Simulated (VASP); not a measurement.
# HW12S23 (a cell with a defect) in VASP: single point with PBE

Aim: the single point of HW12S23 (a cell with a defect) with PBE.

All numbers are computed with VASP 6.6.1; they aren't measurements. Logs are shortened: lines on timing, memory, paths and dates and some standing lists are left out, and cuts for length are marked.

**1. The cell of the first run**

The cell holds a defect, 36 atoms: a = 6.360 Å, b = 9.540 Å, c = 12.500 Å, α = 90.00°, β = 90.00°, γ = 120.00°.

**2. Single point, PBE**

File INCAR:

```
ALGO     = Normal         # electronic algorithm
EDIFF    = 1E-6           # SCF threshold, eV
ENCUT    = 520            # plane-wave cutoff, eV
GGA      = PE             # functional
ISIF     = 2              # what is computed and relaxed
ISMEAR   = -1             # smearing method
LASPH    = True           # aspherical terms in the spheres
LCHARG   = False          # write CHGCAR
LREAL    = Auto         
LUSENCCL = False        
LWAVE    = False          # write WAVECAR
NBANDS   = 178            # bands
NELECT   = 306.0        
NELM     = 100            # most SCF steps
PREC     = Accurate       # precision mode
SIGMA    = 0.01           # smearing width, eV
```

File KPOINTS:

```
k-points
0
Gamma
  4 3 2
```

File POSCAR:

```
HW12S23
1.0
    6.3600000000      0.0000000000      0.0000000000
   -4.7700000000      8.2618823520      0.0000000000
    0.0000000000      0.0000000000     12.5000000000
W H S
12 1 23
Direct
    0.1667832862      0.2223741122      0.2495033740
    0.1667433091      0.5556330917      0.2497658205
    0.1667491505      0.8890241601      0.2498292470
    0.6667290459      0.2223217049      0.2496735340
    0.6667004911      0.5556368606      0.2497199276
    0.6668033744      0.8890514719      0.2498301155
    0.3296377574      0.1120533730      0.7483670684
    0.3295393262      0.4403547582      0.7496744848
    0.3345132007      0.7787820409      0.7444393371
    0.8393484543      0.1127825842      0.7482323919
    0.8311908522      0.4411061956      0.7484329249
    0.8349098669      0.7804733586      0.7464069172
    0.1668788825      0.2228593798      0.6697501825
    0.1641887373      0.5492762218      0.6225371911
    0.1661220412      0.8932582544      0.6206801641
    0.6659555059      0.2216824176      0.6228252041
    0.6608923182      0.5508603507      0.6234799231
    0.6745028834      0.8941065631      0.6205963926
    0.3334074259      0.1110682170      0.1243056944
    0.3334929527      0.4446998678      0.1242643614
    0.3334657779      0.7779389002      0.1244463850
    0.8332038870      0.1110934024      0.1243031274
    0.8334913395      0.4446201182      0.1242968866
    0.8334088303      0.7779024461      0.1243866486
    0.1660520049      0.2211592935      0.8762922140
    0.1703600692      0.5571507828      0.8727504176
    0.1703024978      0.8905614708      0.8720894664
    0.6630378055      0.2172880751      0.8738150617
    0.6649667701      0.5564903650      0.8729881533
    0.6661103123      0.8910329905      0.8720405186
    0.3333331934      0.1114501688      0.3750197717
    0.3332255227      0.4442780908      0.3749989269
    0.3334197878      0.7778696268      0.3751546474
    0.8338770549      0.1115026319      0.3750170427
    0.8333346282      0.4444600530      0.3750166397
    0.8333216567      0.7777966001      0.3750698364
```

Potentials or basis: VASP PAW PBE potentials, release 64 (W_sv, H, S).

The run is started by

```
cat potpaw_PBE.64/W_sv/POTCAR potpaw_PBE.64/H/POTCAR potpaw_PBE.64/S/POTCAR > POTCAR
mpirun -np 1 vasp_std > vasp.out
```

OUTCAR:

```text
EDIFF = 1E-6
   ENCUT = 520
   GGA = PE
   ISIF = 2
   ISMEAR = -1
   LASPH = True
   LREAL = Auto
   NELECT = 306.0
   NELM = 100
   PREC = Accurate

 ion  position               nearest neighbor table
   1  0.167  0.222  0.250-  32 2.41  34 2.41  31 2.41  20 2.41  19 2.41  22 2.41   5 3.18   2 3.18
                             6 3.18   4 3.18   3 3.18   4 3.18
   2  0.167  0.556  0.250-  35 2.41  32 2.41  21 2.41  33 2.41  20 2.41  23 2.41   1 3.18   5 3.18
                             4 3.18   5 3.18   3 3.18   6 3.18
   3  0.167  0.889  0.250-  36 2.41  31 2.41  33 2.41  19 2.41  21 2.41  24 2.41   4 3.18   6 3.18
                             1 3.18   6 3.18   5 3.18   2 3.18
   4  0.667  0.222  0.250-  35 2.41  19 2.41  22 2.41  34 2.41  31 2.41  23 2.41   6 3.18   3 3.18
                             1 3.18   5 3.18   2 3.18   1 3.18
   5  0.667  0.556  0.250-  36 2.41  35 2.41  32 2.41  24 2.41  20 2.41  23 2.41   1 3.18   2 3.18
                             4 3.18   2 3.18   3 3.18   6 3.18
   6  0.667  0.889  0.250-  36 2.41  33 2.41  34 2.41  21 2.41  22 2.41  24 2.41   4 3.18   3 3.18
                             1 3.18   3 3.18   5 3.18   2 3.18
   7  0.330  0.112  0.748-  13 2.06  27 2.40  25 2.41  15 2.41  28 2.42  16 2.43  10 3.12   8 3.13
                            12 3.16  11 3.16   9 3.20  10 3.24
   8  0.330  0.440  0.750-  13 2.06  26 2.40  25 2.41  29 2.41  14 2.41  17 2.41  10 3.12   7 3.13
                            11 3.17  11 3.19   9 3.21  12 3.23
   9  0.335  0.779  0.744-  30 2.42  27 2.43  15 2.43  18 2.43  14 2.43  26 2.43  12 3.17  12 3.19
[... 29 lines left out ...]
  35  0.833  0.444  0.375-   4 2.41   2 2.41   5 2.41
  36  0.833  0.778  0.375-   6 2.41   3 2.41   5 2.41

  LATTYP: Found a simple monoclinic cell.
 ALAT       =     6.3600000000
 B/A-ratio  =     1.9654088050
 C/A-ratio  =     1.3228756555
 COS(beta)  =    -0.1889822365

  Lattice vectors:

 A1 = (   6.3600000000,   0.0000000000,   0.0000000000)
 A2 = (   0.0000000000,   0.0000000000,  12.5000000000)
 A3 = (  -1.5900000000,  -8.2618823520,   0.0000000000)

Analysis of symmetry for initial positions (statically):
=====================================================================
 Subroutine PRICEL returns:
 Original cell was already a primitive cell.

 Routine SETGRP: Setting up the symmetry group for a
 simple monoclinic supercell.

 Subroutine GETGRP returns: Found  1 space group operations
 (whereof  1 operations were pure point group operations)
 out of a pool of  4 trial point group operations.

The static configuration has the point symmetry C_1 .

Analysis of symmetry for dynamics (positions and initial velocities):
[... 175 lines left out ...]
   ISYM   =      2    0-nonsym 1-usesym 2-fastsym
   POTIM  = 0.5000    time-step for ionic-motion
   TEBEG  =    0.0;   TEEND  =   0.0 temperature during run
   PSTRESS=    0.0 pullay stress
   NELECT =     306.0000    total number of electrons
   NUPDOWN=      -1.0000    fix difference up-down
   EMIN   =  10.00;   EMAX   =-10.00  energy-range for DOS
   EFERMI =   0.00;   METHOD = LEGACY
   ISMEAR =    -1;   SIGMA  =   0.01  broadening in eV -4-tet -1-fermi 0-gaus
   EFERMI_NEDOS =   21; number of points for ismear=-14 and -15
   IALGO  =     38    algorithm
   IMIX   =      4    mixing-type and parameters
     AMIX     =   0.40;   BMIX     =  1.00
     AMIX_MAG =   1.60;   BMIX_MAG =  1.00
  volume/ion in A,a.u.               =      18.24       123.12
  Fermi-wavevector in a.u.,A,eV,Ry     =   1.269112  2.398274 21.914157  1.610645
  Thomas-Fermi vector in A             =   2.402171
   LORBIT       =      0    0 simple, 1 ext, 2 COOP (PROOUT), +10 PAW based schemes
   GGA     = PE    functional components
   LHFCALC =     F    Hartree Fock is set to
   AEXX    =    0.0000 exact exchange contribution
   IVDW    =     0    specifies the selected vdW correction
   LEPSILON=     F    determine dielectric tensor
   LRPA    =     F    only Hartree local field effects (RPA)
 non-spin polarized calculation
  energy-cutoff  :      520.00
  volume of cell :      656.82
 maximum number of plane-waves:     17710
   NGX = 23   NGY = 35   NGZ = 47

 number of electron     306.0000018 magnetization

 Free energy of the ion-electron system (eV)
  ---------------------------------------------------
  ext. energy  EPLUGINS =         0.00000000
  ---------------------------------------------------
  free energy    TOTEN  =      -287.25439146 eV

  energy without entropy =     -287.25154934  energy(sigma->0) =     -287.25297040

 E-fermi :   6.7609     XC(G=0): -10.6316

 val. band max:        6.7552945454   @ k =   0.0000   0.0000   0.5000
 cond. band min:       6.7612119549   @ k =   0.5000   0.0000   0.5000
 fundamental gap:      0.0059174095
 Fermi energy:         6.7608593794

 k-point     1 :       0.0000    0.0000    0.0000
  band No.  band energies     occupation
      1     -68.2601      2.00000
      2     -68.2520      2.00000
      3     -68.2466      2.00000
      4     -68.1947      2.00000
      5     -68.1450      2.00000
      6     -68.1053      2.00000
[... 2341 lines left out ...]
    164       8.7655      0.00000
    165       8.8537      0.00000
 [bands above 165 left out]

------------------------ aborting loop because EDIFF is reached ----------------------------------------

  FORCE on cell =-STRESS in cart. coord.  units (eV):
  Direction    XX          YY          ZZ          XY          YZ          ZX
  --------------------------------------------------------------------------------------
  -------------------------------------------------------------------------------------
  Total      -13.2800410    -13.3349103     -4.1294057     -0.0878284     -0.0197311     -0.0040152
  in kB      -32.3939468    -32.5277892    -10.0728416     -0.2142394     -0.0481299     -0.0097943
  external PRESSURE =     -24.9981925 kB  Pullay stress =       0.0000000 kB

 VOLUME and BASIS-vectors are now :
 -----------------------------------------------------------------------------
  energy-cutoff  :      520.00
  volume of cell :      656.82
      direct lattice vectors                 reciprocal lattice vectors
     6.360000000  0.000000000  0.000000000     0.157232704  0.090778344 -0.000000000
    -4.770000000  8.261882352  0.000000000     0.000000000  0.121037792  0.000000000
     0.000000000  0.000000000 12.500000000     0.000000000 -0.000000000  0.080000000

 POSITION                                       TOTAL-FORCE (eV/Angst)
 -----------------------------------------------------------------------------------
      0.00002      1.83723      3.11879         0.000054      0.002119     -0.001955
     -1.58988      4.59058      3.12207         0.000240     -0.001880     -0.001189
     -3.18012      7.34501      3.12287        -0.000071      0.000856     -0.000557
      3.17992      1.83680      3.12092        -0.000161      0.001431     -0.000989
      1.58983      4.59061      3.12150        -0.000389     -0.001768     -0.001423
      0.00009      7.34524      3.12288        -0.000060      0.000893     -0.000419
[... 28 lines left out ...]
      3.17993      3.67208      4.68771        -0.000059     -0.000165      0.004553
      1.58984      6.42606      4.68837         0.000085     -0.001188      0.004034
 -----------------------------------------------------------------------------------
    total drift:                                0.001903      0.007647     -0.016493

  FREE ENERGIE OF THE ION-ELECTRON SYSTEM (eV)
  ---------------------------------------------------
  free  energy   TOTEN  =      -287.2543914562 eV

  energy  without entropy=     -287.2515493402  energy(sigma->0) =     -287.25297040
```

OSZICAR:

```text
N       E                     dE             d eps       ncg     rms          rms(c)
DAV:   1     0.351332112756E+04    0.35133E+04   -0.16400E+05  5456   0.171E+03
DAV:   2     0.115713154329E+02   -0.35017E+04   -0.34077E+04  5680   0.480E+02
DAV:   3    -0.291880555811E+03   -0.30345E+03   -0.29632E+03  6052   0.131E+02
[... 10 lines left out ...]
DAV:  14    -0.287254290691E+03   -0.12297E-03   -0.51115E-04  6304   0.797E-02    0.476E-02
DAV:  15    -0.287254374217E+03   -0.83526E-04   -0.17469E-04  6044   0.471E-02    0.262E-02
DAV:  16    -0.287254384809E+03   -0.10592E-04   -0.22264E-05  5600   0.166E-02    0.154E-02
DAV:  17    -0.287254389852E+03   -0.50431E-05   -0.94065E-06  5528   0.801E-03    0.770E-03
DAV:  18    -0.287254391490E+03   -0.16384E-05   -0.32069E-06  4632   0.621E-03    0.334E-03
DAV:  19    -0.287254391456E+03    0.34048E-07   -0.46318E-07  3360   0.294E-03
   1 F= -.28725439E+03 E0= -.28725297E+03  d E =-.284212E-02
```

stdout:

```text
[vt-gpu-p2-0:11133] opal_ifinit: socket() failed with errno=97
 Offloading initialized ...    1 GPUs detected
 POSCAR found type information on POSCAR W H S
 POSCAR found :  3 types and      36 ions
 scaLAPACK will be used selectively (only on CPU)
 LDA part: xc-table for (Slater+PW92), standard interpolation
 POSCAR, INCAR and KPOINTS ok, starting setup
 FFT: planning ... GRIDC
 FFT: planning ... GRID_SOFT
 FFT: planning ... GRID
 WAVECAR not read
 entering main loop
 the old and the new charge density differ
 old charge density:   307.00000 new  306.00000
    0.893E+01
```

Wall time 11 min (1 × NVIDIA H100 80GB with 1 thread of Intel Xeon Platinum 8481C at 2.70GHz (Sapphire Rapids), shared host); peak memory 2.1 GiB.

Results:

```
Free energy   : -287.2544 eV
Largest force : 0.021 eV/Å
```

Forces in eV/Å, atoms in the order of the input:
```
W    0.000  0.002 -0.002
W    0.000 -0.002 -0.001
W    0.000  0.001 -0.001
W    0.000  0.001 -0.001
W    0.000 -0.002 -0.001
W    0.000  0.001  0.000
W    0.009 -0.006  0.015
W    0.001  0.007  0.014
W   -0.001 -0.002  0.006
W   -0.010 -0.008  0.016
W   -0.001  0.003 -0.007
W    0.002 -0.002 -0.002
H    0.000  0.003 -0.011
S   -0.003  0.001 -0.008
S    0.000 -0.004 -0.004
S    0.000  0.006 -0.004
S    0.002  0.002 -0.008
S    0.000 -0.003 -0.004
S    0.001 -0.001 -0.003
S   -0.001  0.002 -0.005
S    0.000 -0.002  0.000
S   -0.001  0.000 -0.003
S    0.000  0.002 -0.004
S    0.000 -0.001  0.000
S    0.000  0.001  0.005
S    0.005  0.001  0.000
S    0.002  0.001 -0.005
S    0.001 -0.003 -0.004
S   -0.004  0.001  0.003
S    0.000  0.000 -0.003
S   -0.001  0.001  0.003
S    0.000 -0.001  0.004
S    0.000 -0.001  0.003
S    0.000  0.001  0.003
S    0.000  0.000  0.005
S    0.000 -0.001  0.004
```

Caveat: the cell carries a net charge on a neutralising background, which shifts energy and pressure; the cell is charged against a uniform background, so pressure and absolute levels hang on convention; spin-orbit coupling is left out, which moves the levels of the heavy elements.
